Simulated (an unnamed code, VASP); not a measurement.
# Two plane-wave programs on AlBSb2

The input POSCAR:

```
AlBSb2
1.0
   -2.9480675607      2.9480675607      5.6881782528
    2.9480675607     -2.9480675607      5.6881782528
    2.9480675607      2.9480675607     -5.6881782528
B Sb Al
2 4 2
Direct
    0.0000000000      0.0000000000      0.0000000000
    0.7500000000      0.2500000000      0.5000000000
    0.3750000000      0.3244154641      0.4494154641
    0.0744154641      0.6250000000     -0.0505845359
    0.8750000000      0.9255845359      0.5505845359
    0.6755845359      0.1250000000      0.0505845359
    0.5000000000      0.5000000000      0.0000000000
    0.2500000000      0.7500000000      0.5000000000
```

The input INCAR.step1:

```
PREC = Accurate
ENCUT = 520
ISMEAR = 0
SIGMA = 0.01
LREAL = F
LASPH = T
NELM = 80
NBANDS = 26
GGA = PE
ALGO = Normal
EDIFF = 1E-4
LWAVE = T
LCHARG = F
```

INCAR.step2

```
PREC = Accurate
ENCUT = 520
EDIFF = 1E-6
ISMEAR = 0
SIGMA = 0.01
LREAL = F
LASPH = T
NELM = 80
ALGO = Normal
ISIF = 2
LWAVE = F
LCHARG = F
METAGGA = R2SCAN
LMIXTAU = T
NBANDS = 26
ISTART = 1
```

File KPOINTS:

```
regular mesh
0
Gamma
  6 6 6
```

Input for the unnamed code:

```yaml
crystal:
  lattice:
    - [-2.9480675607, 2.9480675607, 5.6881782528]
    - [2.9480675607, -2.9480675607, 5.6881782528]
    - [2.9480675607, 2.9480675607, -5.6881782528]
  atoms:
    - { symbol: B, position: [0.0, 0.0, 0.0] }
    - { symbol: Sb, position: [0.375, 0.3244154641, 0.4494154641] }
    - { symbol: B, position: [0.75, 0.25, 0.5] }
    - { symbol: Sb, position: [0.0744154641, 0.625, -0.0505845359] }
    - { symbol: Al, position: [0.5, 0.5, 0.0] }
    - { symbol: Sb, position: [0.875, 0.9255845359, 0.5505845359] }
    - { symbol: Al, position: [0.25, 0.75, 0.5] }
    - { symbol: Sb, position: [0.6755845359, 0.125, 0.0505845359] }
kpoints:
  mp_grid: { grid: [6, 6, 6] }
hamiltonian:
  xc: r2scan
scf:
  occupations: { method: fixed }
  n_extra_bands: 6
output:
  forces: true
  stress: true
  eigenvalues: true
```

Alike in both runs: task single point; functional r2SCAN; k mesh 6 × 6 × 6; no spin polarisation.

|  | VASP | unnamed code |
| --- | --- | --- |
| version | VASP 6.6.1 | unnamed code |
| potentials or method | VASP PAW PBE potentials, release 64 (B, Sb, Al) | plane waves, PAW |
| plane-wave cutoff (eV) | 520 | 500 |
| occupations | gaussian, width 0.01 eV | fixed |
| valence electrons in the cell | 32 | 72 |

|  | VASP | unnamed code | unnamed code less VASP |
| --- | --- | --- | --- |
| gap on the k mesh at the Fermi level (eV) | 0.91 | 0.92 | +0.009 |
| pressure (GPa) | -3.6 | -3.8 | -0.21 |
| rms of the force components (eV/Å) | 0.018 | 0.012 | -0.0056 |

VASP's potentials were made for PBE, not for r2SCAN. VASP's potentials hold 32 valence electrons a cell and the unnamed code's 72, so a difference there can come from the potentials and not from the codes.

Neither program's run includes spin-orbit coupling.

How long it took:

|  | unnamed code | VASP |
| --- | --- | --- |
| wall time | 21 s | not given |
| run on | 2 threads | 1 core |
| processor | Arm Neoverse V2 | Intel Xeon Platinum 8488C (Sapphire Rapids) |
| launch command | `dft run input.yaml --threads 2 --pin off --max-ram 3686MiB --backend cpu --events-out ev --progress --plain --runs-dir out` | `mpirun -np 1 vasp_std > vasp.out` |

Each run was timed once on a host shared with other jobs, which can slow it. A run may also have computed things that aren't shown. The unnamed code was a development build.
